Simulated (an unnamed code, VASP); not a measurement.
**One calculation of Te, two programs**

```
Te
1.0
    -1.93544    1.93544    1.93544
     1.93544   -1.93544    1.93544
     1.93544    1.93544   -1.93544
Te
1
Direct
  0.00000 0.00000 0.00000
```

Alike in both runs: task relaxation of cell and atoms; functional LDA; k mesh 15 × 15 × 15; occupations fermi-dirac, width 0.1 eV; no spin polarisation.

```csv
,VASP,unnamed code
version,VASP 6.6.1,unnamed code
potentials or method,"VASP PAW LDA potentials, release 64 (Te)","PAW with the unnamed code's default frozen-core files, scalar-relativistic"
plane-wave cutoff (eV),600,420
valence electrons in the cell,6,16
```

VASP gave:

- relaxed volume (Å³/atom): 26.69
- relaxed length of the cell vector where the two differ most in proportion (Å): 3.261

Problem. Which values does the unnamed code return?

Solution. Relaxed volume (Å³/atom): 26.68; relaxed length of the cell vector where the two differ most in proportion (Å): 3.260.

LDA's correlation is that of Perdew and Zunger in VASP and of Perdew and Wang (1992) in the unnamed code. VASP's potentials hold 6 valence electrons a cell and the unnamed code's 16, so a difference there can come from the potentials and not from the codes.

Neither program's run includes spin-orbit coupling.

Run times:

|  | VASP | unnamed code |
| --- | --- | --- |
| wall time | not given | 11 s |
| run on | 1 core | 1 thread |
| processor | AMD EPYC 7R43 (Zen 3) | Arm Neoverse V1 |
| launch command | `mpirun -np 1 vasp_std > vasp.out` | `dft run input.yaml --threads 1 --pin off --max-ram 2048MiB --backend cpu --events-out ev --progress --plain --runs-dir out` |

Each time is that of a single run on a host shared with other jobs, which can slow it. The unnamed code's time covers its whole relaxation, of 5 steps. The unnamed code was a development build.
